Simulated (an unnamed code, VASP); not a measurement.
# One calculation of Ta4H3, two programs

```
Ta H
1.0
     4.29699    0.00000    0.00000
     0.00000    4.29699    0.00000
     0.00000    0.00000    4.29699
Ta H
4 3
Direct
  0.50000 0.50000 0.50000
  0.50000 0.00000 0.00000
  0.00000 0.50000 0.00000
  0.00000 0.00000 0.50000
  0.50000 0.50000 0.00000
  0.00000 0.50000 0.50000
  0.50000 0.00000 0.50000
```

Change from the starting cell: species swapped into the W3N4 type (Pm-3m, No. 221).

Alike in both runs: functional PBE; k mesh 4 × 4 × 4; occupations gaussian, width 0.2 eV; no spin polarisation.

The unnamed code relaxed the structure, and its values are those at the end. VASP's run is a single point on that final structure, the one shown.

|  | VASP | unnamed code |
| --- | --- | --- |
| version | VASP 6.6.1 | unnamed code |
| potentials or method | VASP PAW PBE potentials, release 64 (Ta_pv, H) | scalar-relativistic, plane waves, PAW |
| plane-wave cutoff (eV) | 500 | 420 |
| valence electrons in the cell | 47 | 55 |

The unnamed code gave:

```
gap on the k mesh at the Fermi level (eV) : none
pressure (GPa)                            : 0.0
```

**Question.** Which values does VASP return?

**Answer.** gap on the k mesh at the Fermi level (eV): none; pressure (GPa): 0.1.

A gap of «none» marks a metal or a gap that the smearing closes. VASP's potentials hold 47 valence electrons a cell and the unnamed code's 55, so a difference there can come from the potentials and not from the codes.

The k mesh is coarse, so the values compare programs but aren't converged. Spin-orbit coupling is off throughout.

Run times:

|  | unnamed code | VASP |
| --- | --- | --- |
| wall time | 7.1 s | not given |
| run on | 1 thread | 1 core |
| processor | Intel Xeon Platinum 8488C (Sapphire Rapids) | Intel Xeon 8259CL |
| launch command | `dft run input.yaml --threads 1 --pin off --max-ram 2560MiB --backend cpu --events-out ev --progress --plain --runs-dir out` | `mpirun -np 1 vasp_std > vasp.out` |

Each time is that of a single run on a shared host, so it is rough. The unnamed code's time covers its whole relaxation, of 5 steps. The unnamed code was a development build.
